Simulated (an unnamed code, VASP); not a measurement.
## One calculation of InB2, two programs

```xyz
3
Lattice="1.9383 1.1191 3.2876 -1.9383 1.1191 3.2876 0.0000 -2.2381 3.2876" Properties=species:S:1:pos:R:3 pbc="T T T"
In    0.0000    0.0000    0.0000
B     0.0000    0.0000    4.1321
B     0.0000    0.0000    5.7306
```

Alike in both runs: functional PBE; k mesh 12 × 12 × 12; occupations gaussian, width 0.1 eV; no spin polarisation.

The unnamed code relaxed the structure, and its values are those at the end. VASP's run is a single point on that final structure, the one shown.

|  | VASP | unnamed code |
| --- | --- | --- |
| version | VASP 6.6.1 | unnamed code |
| potentials or method | VASP PAW PBE potentials, release 64 (In_d, B) | scalar-relativistic, plane waves, PAW |
| plane-wave cutoff (eV) | 520 | 420 |
| valence electrons in the cell | 19 | 19 |

|  | VASP | unnamed code | unnamed code less VASP |
| --- | --- | --- | --- |
| gap on the k mesh at the Fermi level (eV) | none | none | - |
| pressure (GPa) | 0.0 | 0.0 | +0.01 |
| rms of the force components (eV/Å) | 0.006 | 0.000 | -0.0063 |

A gap of «none» marks a metal or a gap that the smearing closes.

Cost of the runs:

- unnamed code: 35 s of wall time on 1 thread of an Arm Neoverse V1, started by `dft run input.yaml --threads 1 --pin off --max-ram 2560MiB --backend cpu --events-out ev --progress --plain --runs-dir out`.

Each time is that of a single run on a host shared with other jobs, which can slow it. The unnamed code's time covers its whole relaxation, of 5 steps. The unnamed code was a development build.
